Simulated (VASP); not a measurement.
Input of a VASP 6.6.1 run:

INCAR

```
SYSTEM = Sn
PREC = Accurate ; ENCUT = 500
EDIFF = 1E-6 ; ISMEAR = 0
SIGMA = 0.05 ; LREAL = .False.
LASPH = .True. ; NELM = 120
ALGO = Normal ; ISIF = 2
LWAVE = .False. ; LCHARG = .False.
GGA = PS ; NBANDS = 21
GGA_COMPAT = .False.
```

Contents of KPOINTS:

```
Automatic mesh
0
Gamma
  6 6 6
  0 0 0
```

File POSCAR:

```
Sn
1.0
    0.0000000000      3.2711315214      3.2711315214
    3.2711315214      0.0000000000      3.2711315214
    3.2711315214      3.2711315214      0.0000000000
Sn
2
Direct
    0.0000000000      0.0000000000      0.0000000000
    0.2500000000      0.2500000000      0.2500000000
```

Potentials or basis: VASP PAW PBE potentials, release 64 (Sn_d).

Run with:

```bash
$ cat potpaw_PBE.64/Sn_d/POTCAR > POTCAR
$ mpirun -np 1 vasp_std > vasp.out
```

Task: Estimate the band gap on the k mesh.

Result: Zero (bands 14 and 15 overlap by 0.20 eV).

Task: What does it give for the pressure?

Result: -0.1 GPa.

Caveat: the PAW data sets were made with another functional, which shifts forces and pressure a little; spin-orbit coupling is left out, which moves the levels of the heavy elements.

Timing: the PBEsol single point behind this (2 atoms in its input) took 16 s of wall time on one MPI rank of Intel Xeon 8481C. The host was shared with other jobs, which can slow a run.
